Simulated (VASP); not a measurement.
Sn8O15 (a cell with a defect): single point with LDA

The system is Sn8O15 (a cell with a defect).

```
Sn O
1.0
     4.82746    4.82746    0.00000
    -4.82746    4.82746    0.00000
     0.00000    0.00000    6.47591
Sn O
8 15
Direct
  0.00419 0.49780 0.25350
  0.49709 0.99930 0.25064
  0.99942 0.99861 0.00035
  0.50222 0.49900 0.00051
  0.00396 0.49927 0.74791
  0.49831 0.99906 0.75071
  0.99749 0.99894 0.50043
  0.49950 0.49954 0.50065
  0.00282 0.80522 0.25238
  0.49000 0.30559 0.25130
  0.00055 0.19072 0.25123
  0.48989 0.69300 0.25082
  0.30541 0.99890 0.00006
  0.80953 0.49973 0.00155
  0.19598 0.49806 0.00089
  0.69208 0.00127 0.00146
  0.00026 0.80624 0.74882
  0.49397 0.30535 0.74977
  0.00080 0.19190 0.74909
  0.49744 0.69305 0.75105
  0.30485 0.00053 0.50103
  0.80233 0.49933 0.50070
  0.69113 0.99868 0.50006
```

```yaml
Program: VASP 6.6.1
Task: single point
Functional: LDA
Potentials_or_basis: VASP PAW LDA potentials, release 64 (Sn_d, O)
Cutoff: 520 eV
k_mesh: 1 × 1 × 1, shifted
Occupations: fermi-dirac, width 0.01 eV
Spin: no spin polarisation
```

The pressure is -8.0 GPa. The largest force is 0.379 eV/Å and the band gap on the k mesh is 1.73 eV.

Forces in eV/Å, atoms in the order of the input:
```
Sn  -0.206 -0.122 -0.244
Sn  -0.015 -0.002 -0.006
Sn   0.029 -0.010  0.014
Sn   0.004 -0.042  0.041
Sn  -0.146 -0.207  0.282
Sn  -0.028  0.028  0.004
Sn   0.003 -0.015 -0.017
Sn   0.269  0.248  0.000
O   -0.124  0.083 -0.022
O   -0.001  0.109 -0.023
O    0.040 -0.025  0.052
O    0.100  0.009  0.001
O    0.064  0.060 -0.005
O    0.084  0.052 -0.024
O   -0.062 -0.032 -0.060
O   -0.038 -0.100 -0.023
O   -0.055  0.084  0.026
O   -0.069  0.062  0.050
O    0.076 -0.087 -0.007
O   -0.014 -0.102 -0.017
O    0.093  0.031  0.018
O    0.063  0.036 -0.046
O   -0.068 -0.060  0.006
```

Stress tensor (GPa, compression positive):
```
-7.38 -1.05  0.02
-1.05 -7.33  0.06
 0.02  0.06 -9.44
```

Levels at points of the mesh, in eV from the valence-band top:
| k point | band 99 | band 100 | band 101 | band 102 | band 103 | band 104 |
| --- | --- | --- | --- | --- | --- | --- |
| (0.25, 0.25, 0.25) | -1.59 | -1.26 | 0.00 | 1.74 | 2.15 | 2.68 |

Run time: 5.4 min on 1 thread of Intel Xeon 8481C (shared host), peak memory 0.32 GiB.

Caveat: spin-orbit coupling is left out, which moves the levels of the heavy elements.
